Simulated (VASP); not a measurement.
# TaN (P-6m2) in VASP: single point with LDA

Aim: the single point of TaN with LDA.

Everything below comes from runs of VASP 6.6.1. Logs are shortened: lines on timing, memory, paths and dates and some standing lists are left out, and cuts for length are marked.

**1. The cell of the first run**

Symmetry: P-6m2, No. 187, hexagonal system. Conventional cell: a = 2.938 Å, b = 2.938 Å, c = 2.883 Å, α = 90.00°, β = 90.00°, γ = 120.00°. Within 3.0 Å of Ta (site symmetry -6m2) lie 6 N at 2.23 Å and 8 Ta at 2.88 to 2.94 Å. N (site symmetry -6m2) has 6 Ta at 2.23 Å and 8 N at 2.88 to 2.94 Å within 3.0 Å.

**2. Single point, LDA**

Input file INCAR:

```
PREC = Accurate
ENCUT = 600
EDIFF = 1E-6
ISMEAR = -1
SIGMA = 0.05
LREAL = F
LASPH = T
NELM = 120
ALGO = Normal
ISIF = 2
LWAVE = F
LCHARG = F
NBANDS = 15
GGA_COMPAT = F
```

Input file KPOINTS:

```
Automatic mesh
0
Gamma
  11 11 10
```

Input file POSCAR:

```
TaN
1.0
    2.9380000000      0.0000000000      0.0000000000
   -1.4690000000      2.5443826400      0.0000000000
    0.0000000000      0.0000000000      2.8830000000
Ta N
1 1
Direct
    0.3333333333      0.6666666667      0.5000000000
    0.0000000000      0.0000000000      0.0000000000
```

Potentials or basis: VASP PAW LDA potentials, release 64 (Ta_pv, N).

Started as:

```console
$ cat potpaw_LDA.64/Ta_pv/POTCAR potpaw_LDA.64/N/POTCAR > POTCAR
$ mpirun -np 1 vasp_std > vasp.out
```

OUTCAR:

```text
PREC = Accurate
   ENCUT = 600
   EDIFF = 1E-6
   ISMEAR = -1
   LREAL = F
   LASPH = T
   NELM = 120
   ISIF = 2

 ion  position               nearest neighbor table
   1  0.333  0.667  0.500-   2 2.23   2 2.23   2 2.23   2 2.23   2 2.23   2 2.23
   2  0.000  0.000  0.000-   1 2.23   1 2.23   1 2.23   1 2.23   1 2.23   1 2.23

  LATTYP: Found a hexagonal cell.
 ALAT       =     2.9380000000
 C/A-ratio  =     0.9812797822

  Lattice vectors:

 A1 = (   2.9380000000,   0.0000000000,   0.0000000000)
 A2 = (  -1.4690000000,   2.5443826400,   0.0000000000)
 A3 = (   0.0000000000,   0.0000000000,   2.8830000000)

Analysis of symmetry for initial positions (statically):
=====================================================================
 Subroutine PRICEL returns:
 Original cell was already a primitive cell.

 Routine SETGRP: Setting up the symmetry group for a
 hexagonal supercell.

 Subroutine GETGRP returns: Found 12 space group operations
 (whereof 12 operations were pure point group operations)
 out of a pool of 24 trial point group operations.

The static configuration has the point symmetry D_3h.

Analysis of symmetry for dynamics (positions and initial velocities):
=====================================================================
 Subroutine PRICEL returns:
 Original cell was already a primitive cell.

 Routine SETGRP: Setting up the symmetry group for a
 hexagonal supercell.

 Subroutine GETGRP returns: Found 12 space group operations
 (whereof 12 operations were pure point group operations)
 out of a pool of 24 trial point group operations.

The dynamic configuration has the point symmetry D_3h.

 Subroutine INISYM returns: Found 12 space group operations
 (whereof 12 operations are pure point group operations),
 and found     1 'primitive' translations

----------------------------------------------------------------------------------------

                                     Primitive cell

  volume of cell :      21.5516

  direct lattice vectors                    reciprocal lattice vectors
     2.938000000  0.000000000  0.000000000     0.340367597  0.196511323  0.000000000
    -1.469000000  2.544382640  0.000000000     0.000000000  0.393022647  0.000000000
     0.000000000  0.000000000  2.883000000     0.000000000  0.000000000  0.346860909

  length of vectors
     2.938000000  2.938000003  2.883000000     0.393022647  0.393022647  0.346860909

  position of ions in fractional coordinates (direct lattice)
     0.333333333  0.666666667  0.500000000
     0.000000000  0.000000000  0.000000000

  ion indices of the primitive-cell ions
   primitive index   ion index
                 1           1
                 2           2

----------------------------------------------------------------------------------------

 KPOINTS: Automatic mesh

Automatic generation of k-mesh.
 Grid dimensions read from file:
 generate k-points for:   11   11   10

 Generating k-lattice:

  Cartesian coordinates                     Fractional coordinates (reciprocal lattice)
     0.030942509  0.017864666  0.000000000     0.090909091  0.000000000  0.000000000
     0.000000000  0.035729332  0.000000000     0.000000000  0.090909091  0.000000000
     0.000000000  0.000000000  0.034686091     0.000000000  0.000000000  0.100000000

  Length of vectors
     0.035729332  0.035729332  0.034686091

  Shift w.r.t. Gamma in fractional coordinates (k-lattice)
     0.000000000  0.000000000  0.000000000

 Subroutine IBZKPT returns following result:
 ===========================================

 Found     96 irreducible k-points:

 Following reciprocal coordinates:
            Coordinates               Weight
  0.000000  0.000000  0.000000      1.000000
  0.090909 -0.000000  0.000000      6.000000
  0.181818 -0.000000  0.000000      6.000000
  0.272727  0.000000  0.000000      6.000000
  0.363636  0.000000  0.000000      6.000000
  0.454545 -0.000000  0.000000      6.000000
[... 16 lines left out ...]
  0.090909  0.090909  0.100000     12.000000
  0.181818  0.090909  0.100000     24.000000
 [... further k-points ...]
   k-points           NKPTS =     96   k-points in BZ     NKDIM =     96   number of bands    NBANDS=     15
   number of dos      NEDOS =    301   number of ions     NIONS =      2
   total plane-waves  NPLWV =  13824
   dimension x,y,z NGX =    24 NGY =   24 NGZ =   24
   dimension x,y,z NGXF=    48 NGYF=   48 NGZF=   48
   ions per type =               1   1
   NGX,Y,Z   is equivalent  to a cutoff of  13.58, 13.58, 13.84 a.u.
   NGXF,Y,Z  is equivalent  to a cutoff of  27.16, 27.16, 27.68 a.u.
 SYSTEM =  unknown system
   PREC   = accura    normal or accurate (medium, high low for compatibility)
   ISTART =      0    job   : 0-new  1-cont  2-samecut
   ICHARG =      2    charge: 1-file 2-atom 10-const
   ISPIN  =      1    spin polarized calculation?
   LNONCOLLINEAR =      F non collinear calculations
   LSORBIT =      F    spin-orbit coupling
   LASPH  =      T    aspherical Exc in radial PAW
   ENCUT  =  600.0 eV  44.10 Ry    6.64 a.u.   5.87  5.87  5.76*2*pi/ulx,y,z
   NELM   =    120;   NELMIN=  2; NELMDL= -5     # of ELM steps
   EDIFF  = 0.1E-05   stopping-criterion for ELM
   LREAL  =      F    real-space projection
   EDIFFG = 0.1E-04   stopping-criterion for IOM
   NSW    =      0    number of steps for IOM
   IBRION =     -1    ionic relax: 0-MD 1-quasi-New 2-CG
   NFREE  =      0    steps in history (QN), initial steepest desc. (CG)
   ISIF   =      2    stress and relaxation
   ISYM   =      2    0-nonsym 1-usesym 2-fastsym
   POTIM  = 0.5000    time-step for ionic-motion
   TEBEG  =    0.0;   TEEND  =   0.0 temperature during run
   PSTRESS=    0.0 pullay stress
   NELECT =      16.0000    total number of electrons
   NUPDOWN=      -1.0000    fix difference up-down
   EMIN   =  10.00;   EMAX   =-10.00  energy-range for DOS
   EFERMI =   0.00;   METHOD = LEGACY
   ISMEAR =    -1;   SIGMA  =   0.05  broadening in eV -4-tet -1-fermi 0-gaus
   EFERMI_NEDOS =   21; number of points for ismear=-14 and -15
   IALGO  =     38    algorithm
   IMIX   =      4    mixing-type and parameters
     AMIX     =   0.40;   BMIX     =  1.00
     AMIX_MAG =   1.60;   BMIX_MAG =  1.00
  volume/ion in A,a.u.               =      10.78        72.72
  Fermi-wavevector in a.u.,A,eV,Ry     =   1.482365  2.801264 29.897531  2.197407
  Thomas-Fermi vector in A             =   2.596160
   LORBIT       =      0    0 simple, 1 ext, 2 COOP (PROOUT), +10 PAW based schemes
   GGA     = CA    functional components
   LHFCALC =     F    Hartree Fock is set to
   AEXX    =    0.0000 exact exchange contribution
   IVDW    =     0    specifies the selected vdW correction
   LEPSILON=     F    determine dielectric tensor
   LRPA    =     F    only Hartree local field effects (RPA)
 non-spin polarized calculation
  energy-cutoff  :      600.00
  volume of cell :       21.55
 maximum number of plane-waves:       736
 NGX is ok and might be reduce to    24

 number of electron      16.0000001 magnetization

 Free energy of the ion-electron system (eV)
  ---------------------------------------------------
  ext. energy  EPLUGINS =         0.00000000
  ---------------------------------------------------
  free energy    TOTEN  =       -24.70146702 eV

  energy without entropy =      -24.70103547  energy(sigma->0) =      -24.70125124

 E-fermi :   8.1151     XC(G=0): -13.5826

 val. band max:        8.0737627493   @ k =   0.0000   0.0000   0.4000
 cond. band min:       8.2818303537   @ k =   0.0909  -0.0000   0.5000
 fundamental gap:      0.2080676044
 Fermi energy:         8.1151087988

 k-point     1 :       0.0000    0.0000    0.0000
  band No.  band energies     occupation
      1     -26.5257      2.00000
      2     -26.2586      2.00000
      3     -26.2586      2.00000
      4      -9.4293      2.00000
      5       3.5635      2.00000
      6       3.5635      2.00000
      7       3.9093      2.00000
      8       5.2334      2.00000
      9      10.4742      0.00000
     10      11.6875      0.00000
     11      11.6875      0.00000
     12      12.0369      0.00000
     13      12.0369      0.00000
     14      20.4904      0.00000
     15      21.2911      0.00000

 k-point     2 :       0.0909   -0.0000    0.0000
  band No.  band energies     occupation
      1     -26.5142      2.00000
      2     -26.3492      2.00000
      3     -26.2779      2.00000
      4      -9.2555      2.00000
      5       3.0675      2.00000
      6       3.6947      2.00000
      7       4.1524      2.00000
      8       4.9851      2.00000
      9      11.0510      0.00000
     10      11.3615      0.00000
     11      11.7139      0.00000
     12      11.9496      0.00000
     13      12.2653      0.00000
     14      20.4918      0.00000
     15      21.2468      0.00000

 k-point     3 :       0.1818   -0.0000    0.0000
  band No.  band energies     occupation
      1     -26.5854      2.00000
      2     -26.4832      2.00000
      3     -26.3294      2.00000
      4      -8.7838      2.00000
      5       2.0775      2.00000
      6       4.0360      2.00000
      7       4.4000      2.00000
      8       4.6679      2.00000
      9      10.5827      0.00000
     10      11.7240      0.00000
     11      11.8513      0.00000
     12      12.4496      0.00000
     13      12.7411      0.00000
     14      20.4956      0.00000
     15      21.2036      0.00000
[... 343 lines left out ...]
 k-point    23 :       0.0909    0.0909    0.1000
  band No.  band energies     occupation
      1     -26.5902      2.00000
      2     -26.4931      2.00000
      3     -26.3106      2.00000
      4      -8.7561      2.00000
      5       2.5012      2.00000
      6       3.3891      2.00000
      7       3.9689      2.00000
      8       5.4903      2.00000
      9      10.2853      0.00000
     10      10.7575      0.00000
     11      11.9885      0.00000
     12      12.8388      0.00000
     13      13.1835      0.00000
     14      20.4919      0.00000
     15      21.0926      0.00000

 k-point    24 :       0.1818    0.0909    0.1000
  band No.  band energies     occupation
      1     -26.7489      2.00000
      2     -26.5448      2.00000
      3     -26.3829      2.00000
      4      -8.2448      2.00000
      5       1.5938      2.00000
      6       3.2945      2.00000
      7       4.1912      2.00000
      8       5.5265      2.00000
      9       9.9259      0.00000
     10      10.9973      0.00000
     11      12.4477      0.00000
     12      13.0080      0.00000
     13      14.2230      0.00000
     14      20.4946      0.00000
     15      21.0122      0.00000

 [... further k-points ...]

------------------------ aborting loop because EDIFF is reached ----------------------------------------

  FORCE on cell =-STRESS in cart. coord.  units (eV):
  Direction    XX          YY          ZZ          XY          YZ          ZX
  --------------------------------------------------------------------------------------
  -------------------------------------------------------------------------------------
  Total       -1.2570273     -1.2570273     -1.4613532      0.0000000     -0.0000000      0.0000000
  in kB      -93.4493847    -93.4493850   -108.6392890      0.0000000     -0.0000000      0.0000000
  external PRESSURE =     -98.5126862 kB  Pullay stress =       0.0000000 kB

 VOLUME and BASIS-vectors are now :
 -----------------------------------------------------------------------------
  energy-cutoff  :      600.00
  volume of cell :       21.55
      direct lattice vectors                 reciprocal lattice vectors
     2.938000000  0.000000000  0.000000000     0.340367597  0.196511323  0.000000000
    -1.469000000  2.544382640  0.000000000     0.000000000  0.393022647  0.000000000
     0.000000000  0.000000000  2.883000000     0.000000000  0.000000000  0.346860909

 POSITION                                       TOTAL-FORCE (eV/Angst)
 -----------------------------------------------------------------------------------
     -0.00000      1.69626      1.44150        -0.000000      0.000000      0.000000
      0.00000      0.00000      0.00000         0.000000     -0.000000      0.000000
 -----------------------------------------------------------------------------------
    total drift:                                0.000000      0.000000     -0.000000

  FREE ENERGIE OF THE ION-ELECTRON SYSTEM (eV)
  ---------------------------------------------------
  free  energy   TOTEN  =       -24.7014670154 eV

  energy  without entropy=      -24.7010354670  energy(sigma->0) =      -24.70125124
```

Run time: 20 s. Hardware: 1 thread of Intel Xeon 8481C, shared host; peak memory 0.16 GiB.

Results:

- Free energy: -24.7015 eV
- Pressure: -9.9 GPa
- Band gap on the k mesh: zero (bands 8 and 9 overlap by 0.49 eV)

Levels at points of the mesh, in eV from the Fermi level:
```csv
k point,band 4,band 5,band 6,band 7,band 8,band 9,band 10,band 11,band 12,band 13
"(0.00, 0.00, 0.00)",-17.54,-4.55,-4.55,-4.21,-2.88,2.36,3.57,3.57,3.92,3.92
"(0.00, 0.00, 0.50)",-14.82,-9.31,-3.74,-3.74,-0.12,-0.12,2.43,3.27,3.27,8.29
```

Caveat: the cell stands under tension; spin-orbit coupling is left out, which moves the levels of the heavy elements.

The gap in the log of VASP goes by the Fermi energy; the results here count the filled bands.